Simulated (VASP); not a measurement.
# WSe2 in VASP: single point with PBEsol+D4

Aim: the single point of WSe2 with PBEsol+D4.

Everything below comes from runs of VASP 6.6.1. Logs are shortened: lines on timing, memory, paths and dates and some standing lists are left out, and cuts for length are marked.

### Step 1. The cell of the first run

The cell holds a slab with vacuum, 3 atoms: a = 3.218 Å, b = 3.218 Å, c = 24.760 Å, α = 90.00°, β = 90.00°, γ = 120.00°.

### Step 2. Single point, PBEsol+D4

The input, INCAR:

```
SYSTEM = WSe2
  PREC = Accurate
  ENCUT = 400
  EDIFF = 1E-6
  ISMEAR = 0
  SIGMA = 0.04
  LREAL = .FALSE.
  LASPH = .TRUE.
  NELM = 120
  ALGO = Normal
  ISIF = 2
  LWAVE = .FALSE.
  LCHARG = .TRUE.
  LDIPOL = .TRUE.
  IDIPOL = 3
  DIPOL = 0.5 0.5 0.378
  GGA = PS
  IVDW = 13
  LELF = .TRUE.
  LVHAR = .TRUE.
  LVACPOTAV = .TRUE.
  NBANDS = 20
  GGA_COMPAT = .FALSE.
  NELMDL = -8
```

The input, KPOINTS:

```
Automatic mesh
0
G
  12 12 1
  0 0 0
```

The input, POSCAR:

```
WSe2
1.0
    3.2176700534      0.0000000000      0.0000000000
   -1.6088350267      2.7865840072      0.0000000000
    0.0000000000      0.0000000000     24.7600000000
Se W
2 1
Direct
    0.6666666667      0.3333333333      0.3101142800
    0.6666666667      0.3333333333      0.4466342358
    0.3333333333      0.6666666667      0.3783595554
```

Potentials or basis: VASP PAW PBE potentials, release 64 (Se, W_sv).

Run with:

```
cat potpaw_PBE.64/Se/POTCAR potpaw_PBE.64/W_sv/POTCAR > POTCAR
mpirun -np 1 vasp_std > vasp.out
```

OUTCAR:

```text
SYSTEM = WSe2
   PREC = Accurate
   ENCUT = 400
   EDIFF = 1E-6
   ISMEAR = 0
   LREAL = .FALSE.
   LASPH = .TRUE.
   NELM = 120
   ISIF = 2
   GGA = PS
   IVDW = 13
   NELMDL = -8

 ion  position               nearest neighbor table
   1  0.667  0.333  0.310-   3 2.51   3 2.51   3 2.51
   2  0.667  0.333  0.447-   3 2.51   3 2.51   3 2.51
   3  0.333  0.667  0.378-   1 2.51   1 2.51   1 2.51   2 2.51   2 2.51   2 2.51

  LATTYP: Found a hexagonal cell.
 ALAT       =     3.2176700534
 C/A-ratio  =     7.6950089938

  Lattice vectors:

 A1 = (   3.2176700534,   0.0000000000,   0.0000000000)
 A2 = (  -1.6088350267,   2.7865840072,   0.0000000000)
 A3 = (   0.0000000000,   0.0000000000,  24.7600000000)

Analysis of symmetry for initial positions (statically):
=====================================================================
 Subroutine PRICEL returns:
 Original cell was already a primitive cell.

 Routine SETGRP: Setting up the symmetry group for a
 hexagonal supercell.

 Subroutine GETGRP returns: Found  6 space group operations
 (whereof  6 operations were pure point group operations)
 out of a pool of 24 trial point group operations.

The static configuration has the point symmetry C_3v.

Analysis of symmetry for dynamics (positions and initial velocities):
=====================================================================
 Subroutine PRICEL returns:
 Original cell was already a primitive cell.

 Routine SETGRP: Setting up the symmetry group for a
 hexagonal supercell.

 Subroutine GETGRP returns: Found  6 space group operations
 (whereof  6 operations were pure point group operations)
 out of a pool of 24 trial point group operations.

The dynamic configuration has the point symmetry C_3v.

 Subroutine INISYM returns: Found  6 space group operations
 (whereof  6 operations are pure point group operations),
 and found     1 'primitive' translations

----------------------------------------------------------------------------------------

                                     Primitive cell

  volume of cell :     222.0058

  direct lattice vectors                    reciprocal lattice vectors
     3.217670053  0.000000000  0.000000000     0.310783885  0.179431160  0.000000000
    -1.608835027  2.786584007  0.000000000     0.000000000  0.358862319  0.000000000
     0.000000000  0.000000000 24.760000000     0.000000000  0.000000000  0.040387722

  length of vectors
     3.217670053  3.217670053 24.760000000     0.358862319  0.358862319  0.040387722

[... 81 lines left out ...]
   NFREE  =      0    steps in history (QN), initial steepest desc. (CG)
   ISIF   =      2    stress and relaxation
   ISYM   =      2    0-nonsym 1-usesym 2-fastsym
   POTIM  = 0.5000    time-step for ionic-motion
   TEBEG  =    0.0;   TEEND  =   0.0 temperature during run
   PSTRESS=    0.0 pullay stress
   NELECT =      26.0000    total number of electrons
   NUPDOWN=      -1.0000    fix difference up-down
   EMIN   =  10.00;   EMAX   =-10.00  energy-range for DOS
   EFERMI =   0.00;   METHOD = LEGACY
   ISMEAR =     0;   SIGMA  =   0.04  broadening in eV -4-tet -1-fermi 0-gaus
   EFERMI_NEDOS =   21; number of points for ismear=-14 and -15
   IALGO  =     38    algorithm
   IMIX   =      4    mixing-type and parameters
     AMIX     =   0.40;   BMIX     =  1.00
     AMIX_MAG =   1.60;   BMIX_MAG =  1.00
  volume/ion in A,a.u.               =      74.00       499.39
  Fermi-wavevector in a.u.,A,eV,Ry     =   0.800961  1.513596  8.728654  0.641538
  Thomas-Fermi vector in A             =   1.908356
   LORBIT       =      0    0 simple, 1 ext, 2 COOP (PROOUT), +10 PAW based schemes
   GGA     = PS    functional components
   LHFCALC =     F    Hartree Fock is set to
   AEXX    =    0.0000 exact exchange contribution
   IVDW    =    13    specifies the selected vdW correction
   LEPSILON=     F    determine dielectric tensor
   LRPA    =     F    only Hartree local field effects (RPA)
 non-spin polarized calculation
 Gauss-broadening in eV      SIGMA  =   0.04
  energy-cutoff  :      400.00
  volume of cell :      222.01
 maximum number of plane-waves:      4056
 NGX is ok and might be reduce to    24
   NGX = 11   NGY = 11   NGZ = 81

 dipolmoment           0.000000      0.000000      0.000025 electrons x Angstroem

 number of electron      26.0000006 magnetization

 dipolmoment           0.000000      0.000000     -0.000032 electrons x Angstroem

 Free energy of the ion-electron system (eV)
  ---------------------------------------------------
  ext. energy  EPLUGINS =         0.00000000
  ---------------------------------------------------
  free energy    TOTEN  =       -23.20750549 eV

  energy without entropy =      -23.20750549  energy(sigma->0) =      -23.20750549

 E-fermi :  -1.8898     XC(G=0):  -3.3338

 val. band max:       -2.0965869167   @ k =   0.3333   0.3333   0.0000
 cond. band min:      -0.4898321914   @ k =   0.1667   0.1667   0.0000
 fundamental gap:      1.6067547253
 Fermi energy:        -1.8898084117

 k-point     1 :       0.0000    0.0000    0.0000
  band No.  band energies     occupation
      1     -75.9778      2.00000
      2     -40.2842      2.00000
      3     -40.0759      2.00000
      4     -40.0759      2.00000
      5     -17.1653      2.00000
      6     -15.8774      2.00000
[... 426 lines left out ...]
     19       4.6070      0.00000
     20       6.6252      0.00000

------------------------ aborting loop because EDIFF is reached ----------------------------------------

  DFT-D4 for vdW energy calculation

  Edisp (eV):   -0.59472

  FORCE on cell =-STRESS in cart. coord.  units (eV):
  Direction    XX          YY          ZZ          XY          YZ          ZX
  --------------------------------------------------------------------------------------
  -------------------------------------------------------------------------------------
  Total       1.04835     1.04835     0.22103     0.00000     0.00000     0.00000
  in kB       7.56577     7.56577     1.59510     0.00000     0.00000     0.00000
  external pressure =        5.58 kB  Pullay stress =        0.00 kB

 VOLUME and BASIS-vectors are now :
 -----------------------------------------------------------------------------
  energy-cutoff  :      400.00
  volume of cell :      222.01
      direct lattice vectors                 reciprocal lattice vectors
     3.217670053  0.000000000  0.000000000     0.310783885  0.179431160  0.000000000
    -1.608835027  2.786584007  0.000000000     0.000000000  0.358862319  0.000000000
     0.000000000  0.000000000 24.760000000     0.000000000  0.000000000  0.040387722

 POSITION                                       TOTAL-FORCE (eV/Angst)
 -----------------------------------------------------------------------------------
      1.60884      0.92886      7.67843         0.000000     -0.000000     -0.077591
      1.60884      0.92886     11.05866        -0.000000      0.000000      0.066226
     -0.00000      1.85772      9.36818         0.000000      0.000000      0.011365
 -----------------------------------------------------------------------------------
    total drift:                                0.000000     -0.000000     -0.000225

  FREE ENERGIE OF THE ION-ELECTRON SYSTEM (eV)
  ---------------------------------------------------
  free  energy   TOTEN  =       -23.8022294753 eV

  energy  without entropy=      -23.8022294753  energy(sigma->0) =      -23.80222948

 vacuum level on the upper side and lower side of the slab         2.988         2.989
```

OSZICAR:

```text
N       E                     dE             d eps       ncg     rms          rms(c)
DAV:   1     0.159228324170E+03    0.15923E+03   -0.12066E+04   912   0.832E+02
DAV:   2    -0.107526979194E+02   -0.16998E+03   -0.16476E+03  1044   0.215E+02
DAV:   3    -0.239771696803E+02   -0.13224E+02   -0.13156E+02  1060   0.592E+01
[... 17 lines left out ...]
DAV:  21    -0.232074904593E+02   -0.40648E-04   -0.15087E-06   796   0.318E-03    0.243E-03
DAV:  22    -0.232074968781E+02   -0.64188E-05   -0.10692E-07   744   0.109E-03    0.113E-03
DAV:  23    -0.232075037667E+02   -0.68886E-05   -0.27564E-07   696   0.122E-03    0.372E-04
DAV:  24    -0.232075053464E+02   -0.15797E-05   -0.53792E-08   680   0.616E-04    0.327E-04
DAV:  25    -0.232075054880E+02   -0.14162E-06   -0.15030E-09   560   0.155E-04
   1 F= -.23802229E+02 E0= -.23802229E+02  d E =-.776876E-15
```

Wall time 49 s (1 thread of Intel Xeon 6975P-C (Granite Rapids), shared host); peak memory 0.31 GiB.

What came out:

* Free energy: -23.8022 eV
* Largest force: 0.078 eV/Å
* Band gap on the k mesh: 1.61 eV (least direct gap 1.92 eV)
* Dispersion energy per atom: -0.198 eV

Forces on the atoms (eV/Å):
```
Se   0.000  0.000 -0.078
Se   0.000  0.000  0.066
W    0.000  0.000  0.011
```

Caveat: the PAW data sets were made with another functional, which shifts forces and pressure a little; spin-orbit coupling is left out, which moves the levels of the heavy elements.
